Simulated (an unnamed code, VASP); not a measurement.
## One calculation of Sn, two programs

INCAR

```
SYSTEM = Sn
PREC = Accurate
ENCUT = 520
EDIFF = 1E-8
ISMEAR = -1
SIGMA = 0.05
LREAL = .FALSE.
LASPH = .TRUE.
NELM = 100
ALGO = Normal
ISIF = 2
LWAVE = .FALSE.
LCHARG = .FALSE.
LEFG = .TRUE.
NBANDS = 21
```

KPOINTS

```
regular mesh
0
G
  15 15 15
  0 0 0
```

POSCAR

```
Sn
1.0
   -2.9351608277      2.9351608277      1.6011844130
    2.9351608277     -2.9351608277      1.6011844130
    2.9351608277      2.9351608277     -1.6011844130
Sn
2
Direct
    0.0000000000      0.0000000000      0.0000000000
    0.7500000000      0.2500000000      0.5000000000
```

Input for the unnamed code:

```yaml
crystal:
  lattice:
    - [-2.9351608277, 2.9351608277, 1.601184413]
    - [2.9351608277, -2.9351608277, 1.601184413]
    - [2.9351608277, 2.9351608277, -1.601184413]
  atoms:
    - { symbol: Sn, position: [0.0, 0.0, 0.0] }
    - { symbol: Sn, position: [0.75, 0.25, 0.5] }
kpoints:
  mp_grid: { grid: [15, 15, 15] }
scf:
  occupations: { method: fermi_dirac, width: 0.05 }
hamiltonian:
  xc: lda
  pseudopotentials: { kind: paw }
output:
  forces: true
  stress: true
  eigenvalues: true
  efg: { contact_densities: true }
  write_density: true
  write_potential: true
  elf: true
  volumetric_format: npy
```

Change from the starting cell: volume scaled by 1.02, PAW files.

Alike in both runs: task electric field gradients; functional LDA; k mesh 15 × 15 × 15; occupations fermi-dirac, width 0.05 eV; no spin polarisation.

|  | VASP | unnamed code |
| --- | --- | --- |
| version | VASP 6.6.1 | unnamed code |
| potentials or method | VASP PAW LDA potentials, release 64 (Sn_d) | PAW with the unnamed code's default frozen-core files, scalar-relativistic |
| plane-wave cutoff (eV) | 520 | 420 |
| valence electrons in the cell | 28 | 28 |

```tsv
	VASP	unnamed code	unnamed code less VASP
pressure (GPa)	-2.8	-2.8	+0.01
traceless stress, the component that is largest in VASP (GPa)	-0.60	-0.61	-0.006
size of Vzz on the site where it differs most (V/Å²)	44.2	44.3	+0.17
```

LDA's correlation is that of Perdew and Zunger in VASP and of Perdew and Wang (1992) in the unnamed code.

Time and hardware:

- unnamed code: 19 s of wall time on 1 thread of an Arm Neoverse V2, started by `dft run input.yaml --threads 1 --pin off --max-ram 3072MiB --backend cpu --events-out ev --progress --plain --runs-dir out`.

Each run was timed once on a shared host, so it is rough. A run may also have computed things that aren't shown. The unnamed code was a development build.
